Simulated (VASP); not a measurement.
Here is a VASP 6.6.1 calculation.

The input POSCAR:

```
Bi
1.0
    2.2675000000      1.3091417354      3.9380000000
   -2.2675000000      1.3091417354      3.9380000000
    0.0000000000     -2.6182834708      3.9380000000
Bi
2
Direct
    0.7660000000      0.7660000000      0.7660000000
    0.2340000000      0.2340000000      0.2340000000
```

The input INCAR.step1:

```
PREC = Accurate
ENCUT = 520
ISMEAR = -1
SIGMA = 0.05
LREAL = F
LASPH = T
NELM = 150
MAGMOM = 0 0 0 0 0 0
LSORBIT = T
GGA_COMPAT = F
NBANDS = 42
GGA = PE
ALGO = Normal
EDIFF = 1E-4
LWAVE = T
LCHARG = F
```

File INCAR.step2:

```
PREC = Accurate
ENCUT = 520
EDIFF = 1E-6
ISMEAR = -1
SIGMA = 0.05
LREAL = F
LASPH = T
NELM = 150
ALGO = Normal
ISIF = 2
LWAVE = F
LCHARG = F
MAGMOM = 0 0 0 0 0 0
LORBIT = 11
LSORBIT = T
GGA_COMPAT = F
LORBMOM = T
METAGGA = R2SCAN
LMIXTAU = T
NBANDS = 42
ISTART = 1
```

KPOINTS

```
regular mesh
0
Gamma
  7 7 7
```

Potentials or basis: VASP PAW PBE potentials, release 64 (Bi_d).

The run is started by

```bash
$ cat potpaw_PBE.64/Bi_d/POTCAR > POTCAR
$ cp INCAR.step1 INCAR
$ mpirun -np 1 vasp_ncl > vasp.out
$ cp INCAR.step2 INCAR
$ mpirun -np 1 vasp_ncl > vasp.out
```

**Question.** Estimate the net moment.

**Answer.** 0.00 μB per cell.

**Question.** What does it give for the pressure?

**Answer.** 2.0 GPa.

Forces on the atoms (eV/Å):
```
Bi   0.000  0.000  0.002
Bi   0.000  0.000 -0.002
```

Caveat: the PAW data sets were made with another functional, which shifts forces and pressure a little.

Timing: the r2SCAN single point with spin-orbit coupling behind this (2 atoms in its input) needed 10 min on one MPI rank of Intel Xeon 6975P-C (Granite Rapids). The host was shared with other jobs.
